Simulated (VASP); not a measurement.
# Mo16S31 (a cell with a defect) in VASP: further runs, part 3 of 3

VASP 6.6.1.

## (5) Single point, PBE, collinear spin

INCAR

```
PREC     = Accurate       # precision mode
ENCUT    = 520            # plane-wave cutoff, eV
EDIFF    = 1E-6           # SCF threshold, eV
ISMEAR   = 0              # smearing method
SIGMA    = 0.05           # smearing width, eV
LREAL    = Auto         
LASPH    = True           # aspherical terms in the spheres
NELM     = 150            # most SCF steps
ALGO     = Normal         # electronic algorithm
ISIF     = 2              # what is computed and relaxed
LWAVE    = False          # write WAVECAR
LCHARG   = False          # write CHGCAR
ISPIN    = 2              # spin polarisation
MAGMOM   = 0 0 0 0.2 0 0.2 0 0 0 0 0 0 0 0 0.2 0 0.2 0.2 0 0.2 0 0 0 0 0 0.2 0 0.2 0 0 0 0.2 0 0 0 0 0 0 0 0 0 0 0 0 0 0 0 # initial moments
LORBIT   = 11             # projections on sites
LMAXMIX  = 4              # l up to which the mixer works
GGA      = PE             # functional
NELECT   = 409.0        
NBANDS   = 238            # bands
LUSENCCL = False
```

KPOINTS

```
regular mesh
0
Gamma
  2 1 1
```

POSCAR

```
Mo16S31
1.0
    6.3200000000     -0.0000010000      0.0000000000
    0.0000000000     10.9465600000      0.0000000000
   -1.5800000000     -0.9122130000     12.3000000000
Mo S
16 31
Direct
    0.0004049198      0.0000912962     -0.0001452661
    0.5005047137      0.0001026965      0.0005468627
    0.2504031057      0.2501023867      0.0005460894
    0.3708997047      0.1224907228      0.5017746979
    0.7506771306      0.2500950283      0.0005216760
    0.8804702448      0.1225352234      0.5017118338
    0.5006165770      0.5002655125      0.0008385671
    0.6242167984      0.3729262167      0.4954480046
    0.0005545697      0.5002355077      0.0008476687
    0.1245217575      0.3710366666      0.4972016303
    0.7506265328      0.7503485585      0.0007720894
    0.8742578787      0.6248109357      0.4962459454
    0.2504755039      0.7503589081      0.0007357699
    0.3741379152      0.6247722093      0.4961920297
    0.1256062649      0.8796213978      0.5021708053
    0.6255636072      0.8780548468      0.5013395019
    0.5933203092      0.0306923456      0.3740375834
    0.3375833843      0.2728300292      0.3707259361
    0.4684141290      0.1562954281      0.8732978935
    0.8479754699      0.2728281526      0.3705109855
    0.9686246961      0.1564655701      0.8729112647
    0.5921719464      0.5307563399      0.3682377574
    0.7185761780      0.4064907804      0.8734095367
    0.0923854086      0.5285386400      0.3697220577
    0.2185668216      0.4064449040      0.8734233135
    0.8468128243      0.7890785597      0.3735605303
    0.9685091263      0.6561869618      0.8734629794
    0.3398372274      0.7890524702      0.3735941126
    0.4685970024      0.6562099048      0.8734754263
    0.2188385166      0.9061447370      0.8729964094
    0.7181636441      0.9060462954      0.8730761760
    0.1573880105      0.0530095401      0.6291260979
    0.6576494909      0.0563013843      0.6288560797
    0.4090900986      0.3007751995      0.6249934296
    0.5326144373      0.1774306753      0.1278359231
    0.9041679266      0.3007195085      0.6249974996
    0.0325336632      0.1767278083      0.1276635108
    0.6559800838      0.5507397736      0.6229118303
    0.7825307490      0.4271689062      0.1279526042
    0.1559914210      0.5510579736      0.6225448821
    0.2825978531      0.4272188439      0.1279420057
    0.9099156285      0.8008569433      0.6267541297
    0.0326153169      0.6777620750      0.1282072388
    0.4041211878      0.8010281560      0.6266445145
    0.5325075429      0.6778096061      0.1281070741
    0.2817336949      0.9281494424      0.1279480541
    0.7833311058      0.9281344112      0.1280146351
```

Potentials or basis: VASP PAW PBE potentials, release 64 (Mo_sv, S).

Command:

```sh
$ cat potpaw_PBE.64/Mo_sv/POTCAR potpaw_PBE.64/S/POTCAR > POTCAR
$ mpirun -np 1 vasp_std > vasp.out
```

OUTCAR:

```text
PREC = Accurate
   ENCUT = 520
   EDIFF = 1E-6
   ISMEAR = 0
   LREAL = Auto
   LASPH = True
   NELM = 150
   ISIF = 2
   ISPIN = 2
   LORBIT = 11
   GGA = PE
   NELECT = 409.0

 ion  position               nearest neighbor table
   1  0.000  0.000  1.000-  30 2.40  37 2.40  31 2.40  21 2.40  47 2.40  46 2.40  13 3.16  11 3.16
                             3 3.16   5 3.16   2 3.16   2 3.16
   2  0.501  0.000  0.001-  31 2.40  46 2.40  35 2.40  19 2.40  30 2.41  47 2.41  13 3.16  11 3.16
                             1 3.16   3 3.16   1 3.16   5 3.16
   3  0.250  0.250  0.001-  19 2.40  41 2.40  37 2.40  21 2.40  25 2.41  35 2.41   5 3.16   1 3.16
                             2 3.16   9 3.16   7 3.16   5 3.16
[... 1241 lines left out ...]
      1.55128      0.88313      6.17183        -0.000559      0.029772      0.055827
      4.74346      2.73720      0.00642        -0.005976      0.006034     -0.008296
      4.77187      0.88367      6.17106        -0.023889      0.032582      0.041969
[... 39 lines left out ...]
      1.57840     10.04333      1.57376         0.035966     -0.022086     -0.101856
      4.74839     10.04310      1.57458        -0.036272     -0.024112     -0.105817
 -----------------------------------------------------------------------------------
    total drift:                               -0.003193      0.004965      0.003687

  FREE ENERGIE OF THE ION-ELECTRON SYSTEM (eV)
  ---------------------------------------------------
  free  energy   TOTEN  =      -348.9554381434 eV

  energy  without entropy=     -348.9554381433  energy(sigma->0) =     -348.95543814

 total charge

# of ion       s       p       d       tot
------------------------------------------
    1        2.288   6.224   3.935  12.447
    2        2.288   6.223   3.933  12.444
    3        2.288   6.223   3.935  12.446
    4        2.286   6.203   3.899  12.388
    5        2.288   6.223   3.934  12.445
    6        2.286   6.203   3.899  12.388
[... 39 lines left out ...]
   46        1.365   2.334   0.000   3.699
   47        1.365   2.334   0.000   3.699
--------------------------------------------------
tot         78.895 171.763  62.795 313.453

 magnetization (x)

# of ion       s       p       d       tot
------------------------------------------
    1        0.000   0.000   0.000   0.000
    2       -0.000  -0.000  -0.000  -0.000
    3       -0.000  -0.000  -0.000  -0.000
    4        0.000  -0.000   0.000   0.000
    5        0.000  -0.000  -0.000  -0.000
    6        0.000   0.000   0.000   0.000
[... 39 lines left out ...]
   46       -0.000   0.000   0.000   0.000
   47       -0.000   0.000   0.000   0.000
--------------------------------------------------
tot          0.000   0.000  -0.000  -0.000
```

OSZICAR:

```text
N       E                     dE             d eps       ncg     rms          rms(c)
DAV:   1     0.396553760611E+04    0.39655E+04   -0.22696E+05  2120   0.164E+03
DAV:   2    -0.633640630671E+02   -0.40289E+04   -0.39261E+04  2256   0.421E+02
DAV:   3    -0.362090148734E+03   -0.29873E+03   -0.29422E+03  2368   0.977E+01
DAV:   4    -0.372366039173E+03   -0.10276E+02   -0.10206E+02  2296   0.175E+01
[... 10 lines left out ...]
DAV:  15    -0.348955388153E+03   -0.49231E-04   -0.35106E-04  2496   0.469E-02    0.859E-02
DAV:  16    -0.348955426916E+03   -0.38763E-04   -0.96065E-05  2496   0.265E-02    0.458E-02
DAV:  17    -0.348955433597E+03   -0.66815E-05   -0.23235E-05  2488   0.137E-02    0.291E-02
DAV:  18    -0.348955437551E+03   -0.39534E-05   -0.11036E-05  2120   0.826E-03    0.118E-02
DAV:  19    -0.348955438143E+03   -0.59263E-06   -0.35886E-06  1816   0.472E-03
   1 F= -.34895544E+03 E0= -.34895544E+03  d E =-.173776E-10  mag=    -0.0000
```

stdout:

```text
Offloading initialized ...    1 GPUs detected
 POSCAR found type information on POSCAR MoS
 POSCAR found :  2 types and      47 ions
 scaLAPACK will be used selectively (only on CPU)
 LDA part: xc-table for (Slater+PW92), standard interpolation
 POSCAR, INCAR and KPOINTS ok, starting setup
 FFT: planning ... GRIDC
 FFT: planning ... GRID_SOFT
 FFT: planning ... GRID
 WAVECAR not read
 entering main loop
 the old and the new charge density differ
 old charge density:   410.00000 new  409.00000
    0.956E+01
```

Wall time 4.4 min (1 × NVIDIA H100 80GB with 1 thread of AMD EPYC 7R13 (Zen 3), shared host); peak memory 2 GiB.

What came out:

* Free energy: -348.9554 eV
* Largest force: 0.125 eV/Å
* Net moment: 0.00 μB per cell
* Valence electrons inside the program's atomic spheres: Mo 12.45, 12.44, 12.39, 12.41, 12.42, 12.40 (each value once); S 3.70, 3.69, 3.71 (each value once)

Forces in eV/Å, atoms in the order of the input:
```
Mo   0.002  0.024  0.017
Mo  -0.001  0.034 -0.016
Mo   0.004  0.005 -0.008
Mo  -0.001  0.030  0.056
Mo  -0.006  0.006 -0.008
Mo  -0.024  0.033  0.042
Mo  -0.001 -0.017  0.015
Mo  -0.009  0.010 -0.054
Mo  -0.001 -0.020  0.012
Mo  -0.003  0.008 -0.047
Mo   0.000 -0.010  0.000
Mo   0.017 -0.008 -0.031
Mo  -0.001 -0.009 -0.005
Mo  -0.012  0.008 -0.020
Mo   0.010 -0.096  0.057
Mo  -0.019 -0.015 -0.014
S    0.010 -0.014  0.076
S   -0.009 -0.008  0.103
S    0.001 -0.004  0.093
S    0.007 -0.010  0.124
S    0.001 -0.006  0.101
S   -0.006  0.006  0.124
S   -0.003 -0.002  0.084
S    0.000  0.031  0.115
S    0.002 -0.001  0.078
S    0.007  0.013  0.081
S    0.001  0.003  0.097
S   -0.002  0.023  0.074
S   -0.001  0.008  0.085
S   -0.001 -0.006  0.098
S   -0.001 -0.004  0.096
S    0.012  0.014 -0.074
S    0.006 -0.025 -0.080
S    0.006 -0.018 -0.083
S    0.001 -0.005 -0.078
S    0.008 -0.015 -0.087
S    0.002  0.042 -0.101
S    0.005  0.007 -0.110
S    0.002  0.004 -0.086
S   -0.004  0.000 -0.095
S    0.000  0.005 -0.079
S    0.000  0.022 -0.080
S    0.000  0.003 -0.091
S    0.004  0.002 -0.087
S    0.001 -0.002 -0.087
S    0.036 -0.022 -0.102
S   -0.036 -0.024 -0.106
```

Levels at points of the mesh, in eV from the Fermi level:
Spin up:
| k point | band 200 | band 201 | band 202 | band 203 | band 204 | band 205 | band 206 | band 207 | band 208 | band 209 |
| --- | --- | --- | --- | --- | --- | --- | --- | --- | --- | --- |
| (0.00, 0.00, 0.00) | -0.91 | -0.90 | -0.89 | -0.86 | -0.23 | 0.23 | 0.69 | 0.99 | 1.51 | 1.57 |
| (0.50, 0.00, 0.00) | -0.86 | -0.72 | -0.57 | -0.53 | -0.52 | -0.47 | 0.66 | 0.92 | 1.31 | 1.34 |
Spin down:
```csv
k point,band 201,band 202,band 203,band 204,band 205,band 206,band 207,band 208
"(0.00, 0.00, 0.00)",-0.90,-0.89,-0.86,-0.23,0.23,0.69,0.99,1.51
"(0.50, 0.00, 0.00)",-0.72,-0.57,-0.53,-0.52,-0.47,0.66,0.92,1.31
```

Caveat: the k points lie up to 0.58 Å⁻¹ apart; the cell carries a net charge on a neutralising background, which shifts energy and pressure; the cell is charged against a uniform background, so pressure and absolute levels hang on convention.
